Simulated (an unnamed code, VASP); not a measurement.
Sc: VASP beside the unnamed code

```
Sc
1.0
     0.00000    2.20239    2.30456
     2.20239    0.00000    2.30456
     2.20239    2.20239    0.00000
Sc
1
Direct
  0.00000 0.00000 0.00000
```

Change from the starting cell: strain -0.030 along x and y, +0.015 along z, atoms carried along.

Alike in both runs: task single point; functional PBEsol; k mesh 18 × 18 × 18; occupations gaussian, width 0.15 eV; no spin polarisation.

```csv
,VASP,unnamed code
version,VASP 6.6.1,unnamed code
potentials or method,"VASP PAW PBE potentials, release 64 (Sc_sv)","scalar-relativistic, plane waves, PAW"
plane-wave cutoff (eV),520,420
valence electrons in the cell,11,11
```

The unnamed code gave:

* gap on the k mesh at the Fermi level (eV): none
* pressure (GPa): 3.2
* traceless stress, the component that is largest in VASP (GPa): -1.00

Q: What did VASP give for the same quantities?

A: gap on the k mesh at the Fermi level (eV): none; pressure (GPa): 3.2; traceless stress, the component that is largest in VASP (GPa): -1.01.

VASP's potentials were made for PBE, not for PBEsol. A gap of «none» marks a metal or a gap that the smearing closes.

Cost of the runs:

- unnamed code: 4 s of wall time on 1 thread of an Arm Neoverse V2, started by `dft run input.yaml --threads 1 --pin off --max-ram 2560MiB --backend cpu --events-out ev --progress --plain --runs-dir out`.

Each run was timed once on a host shared with other jobs, which can slow it. A time includes anything else that the run computed. The unnamed code was a development build.
